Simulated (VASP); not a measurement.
Wanted: the native input for a VASP 6.6.1 run.

| Item | Value |
| --- | --- |
| Task | single point |
| Functional | PBE |
| Potentials or basis | VASP PAW PBE potentials, release 64 (Nb_sv, Te) |
| Cutoff | 500 eV |
| k mesh | 4 × 4 × 2 |
| Occupations | gaussian, width 0.2 eV |
| Spin | no spin polarisation |
| Dipole correction | no |
| Further INCAR settings | ALGO = Normal; EDIFF = 1e-06; NBANDS = 37 |

The structure of Nb2Te5 lies in POSCAR:

```
Nb2Te5
1.0
    3.7355940846     -2.9157376950      0.0000000000
    3.7355940846      2.9157376950      0.0000000000
    0.0000000000      0.0000000000      9.5963600683
Nb Te
2 5
Direct
    0.0000000000      0.0000000000      0.0000000000
    0.5000000000      0.5000000000      0.0000000000
    0.7443871065      0.7443871065      0.7759689347
    0.2556128935      0.2556128935      0.7759689347
    0.7443871065      0.7443871065      0.2240310653
    0.2556128935      0.2556128935      0.2240310653
    0.5000000000      0.5000000000      0.5000000000
```

The cell was generated, and may not be a known phase.

The input as run:

INCAR

```
ALGO = Normal ; EDIFF = 1E-6
ENCUT = 500 ; GGA = PE
GGA_COMPAT = False ; ISIF = 2
ISMEAR = 0 ; LASPH = True
LCHARG = True ; LELF = True
LREAL = False ; LVHAR = True
LWAVE = False ; NBANDS = 37
NELM = 120 ; PREC = Accurate
SIGMA = 0.2
```

KPOINTS

```
k-points
0
Gamma
  4 4 2
```

Potentials or basis: VASP PAW PBE potentials, release 64 (Nb_sv, Te).

The run is started by

```bash
$ cat potpaw_PBE.64/Nb_sv/POTCAR potpaw_PBE.64/Te/POTCAR > POTCAR
$ mpirun -np 1 vasp_std > vasp.out
```

It gave:

```json
{"Pressure": "0.0 GPa", "Largest force": "0.019 eV/Å", "Band gap on the k mesh": "zero (bands 28 and 29 overlap by 0.33 eV)"}
```

Caveat: spin-orbit coupling is left out, which moves the levels of the heavy elements.

Wall time 2.9 min on 1 thread of Intel(R) Xeon(R) Processor (Emerald Rapids), with other jobs on the host, peak memory 0.34 GiB.
